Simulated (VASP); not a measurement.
Wanted: the native input for a VASP 6.6.1 run.

| Quantity | Value |
| --- | --- |
| Task | single point |
| Functional | HSE06 |
| Potentials or basis | VASP PAW PBE potentials, release 64 (Si, C) |
| Cutoff | 520 eV |
| k mesh | 6 × 6 × 4 |
| Occupations | gaussian, width 0.01 eV |
| Spin | no spin polarisation |
| Dipole correction | no |
| Grid for exact exchange (PRECFOCK) | Normal |
| Further INCAR settings | ALGO = Normal; EDIFF = 1e-06; NBANDS = 16 |
| Share of exact exchange | 0.25 |
| Screening parameter | 0.2079 1/Å |

SiC:

```xyz
4
Lattice="3.0754 0.0000 0.0000 -1.5377 2.6633 0.0000 0.0000 0.0000 5.1491" Properties=species:S:1:pos:R:3 pbc="T T T"
Si    0.0000    1.7756    0.0019
Si    1.5377    0.8878    2.5764
C     0.0000    1.7756    1.9291
C     1.5377    0.8878    4.5036
```

This cell differs from its parent crystal: uniaxial z strain +2.0%.

One way to write it, as run:

POSCAR

```
SiC
1.0
    3.0753562392      0.0000000000      0.0000000000
   -1.5376781196      2.6633366288      0.0000000000
    0.0000000000      0.0000000000      5.1490702528
Si C
2 2
Direct
    0.3333333333      0.6666666667      0.0003593547
    0.6666666667      0.3333333333      0.5003593547
    0.3333333333      0.6666666667      0.3746406453
    0.6666666667      0.3333333333      0.8746406453
```

INCAR.step1

```
SYSTEM = SiC
PREC = Accurate
ENCUT = 520
EDIFF = 1E-5
ISMEAR = 0
SIGMA = 0.01
LREAL = .False.
LASPH = .True.
NELM = 80
ALGO = Normal
ISIF = 2
LWAVE = .True.
LCHARG = .False.
NBANDS = 16
GGA = PE
```

INCAR.step2

```
SYSTEM = SiC
PREC = Accurate
ENCUT = 520
EDIFF = 1E-6
ISMEAR = 0
SIGMA = 0.01
LREAL = .False.
LASPH = .True.
NELM = 80
ALGO = Normal
ISIF = 2
LWAVE = .False.
LCHARG = .False.
GGA = PE
LHFCALC = .True.
HFSCREEN = 0.2079
PRECFOCK = Normal
NBANDS = 16
ISTART = 1
```

KPOINTS

```
regular mesh
0
Gamma
  6 6 4
  0 0 0
```

Potentials or basis: VASP PAW PBE potentials, release 64 (Si, C).

Launch:

```bash
$ cat potpaw_PBE.64/Si/POTCAR potpaw_PBE.64/C/POTCAR > POTCAR
$ cp INCAR.step1 INCAR
$ mpirun -np 1 vasp_std > vasp.out
$ cp INCAR.step2 INCAR
$ mpirun -np 1 vasp_std > vasp.out
```

Results of the run:

```json
{
  "Pressure": "-5.8 GPa",
  "Largest force": "0.012 eV/Å",
  "Band gap on the k mesh": "3.06 eV (least direct gap 5.19 eV)"
}
```

Caveat: the cell differs from its parent crystal (uniaxial z strain +2.0%); the stress differs along the axes, from -13 to -2 GPa; the PAW data sets were made with another functional, which shifts forces and pressure a little.

Run time: 11 min on 1 thread of AMD EPYC 9R45 96-Core Processor (Zen 5) (shared host), peak memory 0.24 GiB.
